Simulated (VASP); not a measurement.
# HfW12C12Cl4 in VASP: a series of runs, part 2 of 2

VASP 6.6.1. The steps go on from the part before.

**3. Single point, PBE**

Input file INCAR:

```
PREC = Accurate
ENCUT = 520
EDIFF = 1E-6
ISMEAR = -1
SIGMA = 0.15
LREAL = Auto
LASPH = T
NELM = 100
ALGO = Normal
ISIF = 2
LWAVE = F
LCHARG = F
GGA = PE
NBANDS = 147
LUSENCCL = F
```

Input file KPOINTS:

```
regular mesh
0
Gamma
  2 2 1
```

Input file POSCAR:

```
HfW12C12Cl4
1.0
    5.7996800000      0.0000000000      0.0000000000
   -2.8998400000      5.0226700000      0.0000000000
    0.0000000000      0.0000000000     20.0938250000
W C Hf Cl
12 12 1 4
Direct
    0.0000000000      0.0000000000      0.0497665328
   -0.0058099742      0.0126227684      0.1917454740
   -0.0170435276     -0.0039819459      0.3309673494
   -0.0000000357      0.4999930316      0.0497665328
    0.0002186021      0.5066030617      0.1945174699
   -0.0064947418      0.4919694107      0.3345853764
    0.4999931031      0.0000000000      0.0497665328
    0.5064900560      0.0123042127      0.1950101586
    0.5005907544      0.0147132899      0.3339334348
    0.4999930673      0.4999930316      0.0497665328
    0.5114165292      0.5190466425      0.1882667934
    0.5015726114      0.5068419785      0.3343863102
    0.3333287235      0.1666643439      0.1203752894
    0.3442847924      0.1896799909      0.2577458498
    0.3067681720      0.1772364101      0.3882038387
    0.3333286877      0.6666573755      0.1203752894
    0.3411953152      0.6813905751      0.2605128690
    0.3200958971      0.6828838048      0.3898013444
    0.8333390689      0.1666643439      0.1203752894
    0.8383856995      0.1718607832      0.2621750712
    0.8226340949      0.1609104321      0.3906623055
    0.8333217908      0.6666573755      0.1203752894
    0.8353791823      0.6816693113      0.2588755501
    0.8374546293      0.6737850585      0.3904134728
    0.6317970922      0.4166509048      0.6605362593
    0.6717597720      0.2470797405      0.5646908938
    0.9776292667      0.8542667545      0.6679614260
    0.2925193825      0.4963097317      0.6623825976
    0.5752314553      0.2046521073      0.7581781965
```

Potentials or basis: VASP PAW PBE potentials, release 64 (W_sv, C, Hf_pv, Cl).

Started as:

```console
> cat potpaw_PBE.64/W_sv/POTCAR potpaw_PBE.64/C/POTCAR potpaw_PBE.64/Hf_pv/POTCAR potpaw_PBE.64/Cl/POTCAR > POTCAR
> mpirun -np 1 vasp_std > vasp.out
```

Wall time 3.5 min (1 × NVIDIA H100 80GB with 1 thread of AMD EPYC 7R13 (Zen 3), shared host); peak memory 1.7 GiB.

It converged, with:

```yaml
Free_energy: -277.3483 eV
Largest_force: 3.412 eV/Å
Band_gap_on_the_k_mesh: zero (bands 127 and 128 overlap by 0.39 eV)
```

Forces in eV/Å, atoms in the order of the input:
```
W    0.003  0.219  1.022
W    2.540 -0.476 -0.771
W    1.990  0.940  2.607
W    0.051  0.107  1.356
W    0.544  0.713 -1.909
W   -0.449  2.086  1.248
W   -0.077  0.124  1.343
W   -1.163 -0.463 -2.482
W   -1.168 -1.186  1.508
W   -0.059  0.084  0.450
W   -0.945 -1.578  1.973
W   -0.991  0.412  0.820
C   -0.030  0.109 -0.919
C   -0.282 -0.458  0.157
C    1.002 -0.280 -0.261
C   -0.432  0.401 -1.002
C    0.014 -0.454 -0.198
C    0.871 -0.332 -0.479
C   -0.431  0.364 -1.063
C   -0.901  0.370 -1.378
C   -0.091  0.280  0.039
C    0.343  0.358 -1.205
C    0.172 -0.872 -0.329
C   -0.508 -0.471 -0.541
Hf   0.353  1.354  0.425
Cl   0.452 -0.794 -1.361
Cl   0.024 -0.211  0.020
Cl  -1.350  0.333 -0.203
Cl   0.519 -0.679  1.133
```

Levels at points of the mesh, in eV from the Fermi level:
| k point | band 124 | band 125 | band 126 | band 127 | band 128 | band 129 | band 130 | band 131 |
| --- | --- | --- | --- | --- | --- | --- | --- | --- |
| (0.00, 0.00, 0.00) | -0.30 | 0.17 | 0.23 | 0.26 | 0.26 | 0.87 | 0.93 | 1.35 |
| (0.50, 0.00, 0.00) | -1.03 | -0.98 | -0.92 | -0.63 | 0.00 | 0.25 | 0.92 | 0.97 |
| (0.00, 0.50, 0.00) | -1.03 | -0.98 | -0.79 | -0.68 | 0.08 | 0.17 | 0.98 | 1.03 |
| (0.50, 0.50, 0.00) | -0.97 | -0.90 | -0.81 | -0.57 | -0.14 | -0.04 | 0.95 | 1.02 |

Caveat: the k points lie up to 0.63 Å⁻¹ apart; there is no dipole correction, which matters where the two faces differ; spin-orbit coupling is left out, which moves the levels of the heavy elements.

**4. Single point, PBE**

Input file INCAR:

```
SYSTEM = HfW12C12Cl4
  PREC = Accurate
  ENCUT = 520
  EDIFF = 1E-6
  ISMEAR = -1
  SIGMA = 0.15
  LREAL = Auto
  LASPH = .TRUE.
  NELM = 60
  ALGO = Normal
  ISIF = 2
  LWAVE = .FALSE.
  LCHARG = .TRUE.
  GGA = PE
  LELF = .TRUE.
  LVHAR = .TRUE.
  NBANDS = 147
  LUSENCCL = .FALSE.
```

Input file KPOINTS:

```
regular mesh
0
G
  2 2 1
  0 0 0
```

Input file POSCAR:

```
HfW12C12Cl4
1.0
    5.7996800000      0.0000000000      0.0000000000
   -2.8998400000      5.0226700000      0.0000000000
    0.0000000000      0.0000000000     20.0938250000
W C Hf Cl
12 12 1 4
Direct
    0.0000000000      0.0000000000      0.0497665328
    0.0001912770      0.0204871114      0.1904614975
   -0.0208788927     -0.0011348546      0.3297281628
   -0.0000000357      0.4999930316      0.0497665328
    0.0064485349      0.5177525101      0.1932733066
   -0.0095328116      0.4970663014      0.3352522479
    0.4999931031      0.0000000000      0.0497665328
    0.5024946608      0.0199694585      0.1936863688
    0.4920593370      0.0206862087      0.3337542753
    0.4999930673      0.4999930316      0.0497665328
    0.5115407617      0.5250195613      0.1875202954
    0.4955831040      0.5127949875      0.3331421469
    0.3333287235      0.1666643439      0.1203752894
    0.3174838904      0.1725974432      0.2594030753
    0.3267858780      0.1665448855      0.3873279478
    0.3333286877      0.6666573755      0.1203752894
    0.3375409500      0.6859100837      0.2574173907
    0.3415598286      0.6789814979      0.3855512825
    0.8333390689      0.1666643439      0.1203752894
    0.8222148832      0.1785902717      0.2546503714
    0.8271915216      0.1720598805      0.3890050799
    0.8333217908      0.6666573755      0.1203752894
    0.8342027471      0.6799371649      0.2576662233
    0.8320524450      0.6737054196      0.3864620101
    0.6650854363      0.4292935829      0.6616908428
    0.7261576431      0.2640428298      0.5568078751
    1.0029502107      0.8594233744      0.6694743286
    0.3017136180      0.5091116876      0.6672746478
    0.5632183486      0.1979027091      0.7669072464
```

Started as:

```console
> cat potpaw_PBE.64/W_sv/POTCAR potpaw_PBE.64/C/POTCAR potpaw_PBE.64/Hf_pv/POTCAR potpaw_PBE.64/Cl/POTCAR > POTCAR
> mpirun -np 1 vasp_std > vasp.out
```

It took 3.7 min on 1 × NVIDIA H100 80GB with 1 thread of AMD EPYC 7R13 (Zen 3), shared host; peak memory 1.7 GiB.

Results (log left out):

* Free energy: -277.0451 eV
* Largest force: 3.281 eV/Å
* Band gap on the k mesh: zero (bands 127 and 128 overlap by 0.42 eV)

Forces on the atoms (eV/Å):
```
W   -0.091  0.275  0.778
W    1.059 -1.569 -0.558
W    1.440  1.621  2.241
W    0.028  0.127  1.103
W   -0.173 -0.423 -1.973
W    0.050  1.605 -0.752
W   -0.067  0.205  1.147
W   -0.735 -1.346 -2.662
W    1.563 -1.986 -0.374
W   -0.060  0.148  0.329
W   -0.735 -2.242  2.279
W    0.305 -1.391 -0.657
C   -0.194  0.572 -1.220
C    0.512  1.268 -0.453
C   -1.654  0.787  0.625
C   -0.409  0.708 -1.392
C    0.000 -0.286  0.415
C   -1.121  0.185  1.140
C   -0.503  0.621 -1.443
C    0.884  0.654  1.821
C    0.133 -0.269  0.245
C    0.266  0.654 -1.398
C   -0.494  0.006 -0.079
C   -0.006  0.076  0.803
Hf  -0.652 -0.853 -0.013
Cl  -0.636  0.309  1.323
Cl  -0.076  0.029  0.056
Cl   0.921 -0.053 -0.315
Cl   0.443  0.568 -1.017
```

Levels at points of the mesh, in eV from the Fermi level:
| k point | band 125 | band 126 | band 127 | band 128 | band 129 | band 130 |
| --- | --- | --- | --- | --- | --- | --- |
| (0.00, 0.00, 0.00) | 0.19 | 0.23 | 0.28 | 0.31 | 0.72 | 1.02 |
| (0.50, 0.00, 0.00) | -0.85 | -0.74 | -0.69 | -0.14 | -0.07 | 0.98 |
| (0.00, 0.50, 0.00) | -0.88 | -0.84 | -0.67 | 0.03 | 0.10 | 1.00 |
| (0.50, 0.50, 0.00) | -0.95 | -0.87 | -0.69 | 0.16 | 0.19 | 0.95 |

Caveat: the k points lie up to 0.63 Å⁻¹ apart; there is no dipole correction, which matters where the two faces differ; spin-orbit coupling is left out, which moves the levels of the heavy elements.

**5. Single point, PBE**

Input file INCAR:

```
PREC     = Accurate       # precision mode
ENCUT    = 520            # plane-wave cutoff, eV
EDIFF    = 1E-6           # SCF threshold, eV
ISMEAR   = -1             # smearing method
SIGMA    = 0.15           # smearing width, eV
LREAL    = Auto         
LASPH    = T              # aspherical terms in the spheres
NELM     = 100            # most SCF steps
ALGO     = Normal         # electronic algorithm
ISIF     = 2              # what is computed and relaxed
LWAVE    = F              # write WAVECAR
LCHARG   = F              # write CHGCAR
GGA      = PE             # functional
NBANDS   = 147            # bands
LUSENCCL = F
```

Input file KPOINTS:

```
Automatic mesh
0
Gamma
  2 2 1
```

Input file POSCAR:

```
HfW12C12Cl4
1.0
    5.7996800000      0.0000000000      0.0000000000
   -2.8998400000      5.0226700000      0.0000000000
    0.0000000000      0.0000000000     20.0938250000
W C Hf Cl
12 12 1 4
Direct
    0.0000000000      0.0000000000      0.0497665328
    0.0073549865      0.0191929790      0.1887296222
   -0.0107782927      0.0111693581      0.3325797851
   -0.0000000357      0.4999930316      0.0497665328
    0.0104783024      0.5259154991      0.1888739451
   -0.0078874235      0.5133922794      0.3358892595
    0.4999931031      0.0000000000      0.0497665328
    0.4934523921      0.0199893682      0.1887943187
    0.4838639326      0.0153304916      0.3342718472
    0.4999930673      0.4999930316      0.0497665328
    0.5010495487      0.5162791902      0.1897199762
    0.4860758156      0.5124366124      0.3323060692
    0.3333287235      0.1666643439      0.1203752894
    0.3483630214      0.2087336018      0.2551629667
    0.2995016621      0.1964293891      0.3881988621
    0.3333286877      0.6666573755      0.1203752894
    0.3252195132      0.6954070246      0.2623542307
    0.3161507481      0.6883390707      0.3931008656
    0.8333390689      0.1666643439      0.1203752894
    0.8349375415      0.1834482457      0.2620307483
    0.8154423846      0.1653901212      0.3892041460
    0.8333217908      0.6666573755      0.1203752894
    0.8365391037      0.6907481479      0.2554764959
    0.8120711110      0.6751588299      0.3892688425
    0.6913236574      0.4365606341      0.6628504030
    0.7653159239      0.2863218169      0.5582759878
    1.0280483451      0.8682035650      0.6714948498
    0.3296952297      0.5215552684      0.6691309395
    0.5741212333      0.2062249760      0.7686092618
```

Started as:

```console
> cat potpaw_PBE.64/W_sv/POTCAR potpaw_PBE.64/C/POTCAR potpaw_PBE.64/Hf_pv/POTCAR potpaw_PBE.64/Cl/POTCAR > POTCAR
> mpirun -np 1 vasp_std > vasp.out
```

Wall time 3.2 min (1 × NVIDIA H100 80GB with 1 thread of AMD EPYC 7R13 (Zen 3), shared host); peak memory 1.7 GiB.

Results (log left out):

| Item | Value |
| --- | --- |
| Free energy | -276.9919 eV |
| Largest force | 3.220 eV/Å |
| Band gap on the k mesh | zero (bands 127 and 128 overlap by 0.34 eV) |

Forces on the atoms (eV/Å):
```
W   -0.180  0.177  0.308
W   -1.407 -0.393  1.215
W   -0.769 -0.657  0.433
W   -0.053  0.143  0.407
W   -0.734 -2.283  1.749
W   -0.752 -0.042 -0.020
W    0.012  0.202  0.440
W    2.646 -0.478  1.772
W    0.346  0.540  0.803
W   -0.062  0.297  0.501
W    0.171  1.186 -0.114
W    0.060  1.549  1.338
C   -0.399  0.681 -1.856
C   -0.315 -2.118  0.799
C    1.729 -0.588  0.468
C   -0.306  0.666 -1.577
C    0.673 -0.414 -1.331
C    0.527 -0.180 -0.884
C   -0.448  0.567 -1.231
C   -0.475  0.394 -1.668
C   -0.381  0.500 -0.068
C   -0.214  0.450 -1.490
C    0.268 -0.350  0.412
C    0.067  0.150 -0.438
Hf  -0.813 -0.589  0.223
Cl  -0.620  0.159  1.146
Cl  -0.120 -0.043  0.052
Cl   0.970 -0.081 -0.380
Cl   0.577  0.556 -1.010
```

Levels at points of the mesh, in eV from the Fermi level:
```csv
k point,band 125,band 126,band 127,band 128,band 129,band 130
"(0.00, 0.00, 0.00)",0.11,0.22,0.25,0.30,0.81,0.95
"(0.50, 0.00, 0.00)",-0.93,-0.80,-0.61,0.02,0.22,0.88
"(0.00, 0.50, 0.00)",-0.94,-0.74,-0.64,0.06,0.14,1.02
"(0.50, 0.50, 0.00)",-0.91,-0.67,-0.63,-0.09,-0.01,0.99
```

Caveat: the k points lie up to 0.63 Å⁻¹ apart; there is no dipole correction, which matters where the two faces differ; spin-orbit coupling is left out, which moves the levels of the heavy elements.

**6. Summary**

| cell | gap on the mesh (eV) | largest force (eV/Å) |
| --- | --- | --- |
| as given, atomic positions A | none | 1.01 |
| as given, atomic positions B | none | 3.41 |
| as given, atomic positions C | none | 3.28 |
| as given, atomic positions D | none | 3.22 |

Alike in all rows: task single point; level PBE; potentials or basis VASP PAW PBE potentials, release 64 (W_sv, C, Hf_pv, Cl); no spin polarisation; k mesh 2 × 2 × 1; cutoff (eV) 520; smearing fermi-dirac 0.15 eV.

Caveats: all runs use coarse meshes; there is no dipole correction, which matters where the two faces differ; spin-orbit coupling is left out, which moves the levels of the heavy elements.

Absolute energies hang on the potentials; compare differences alone.
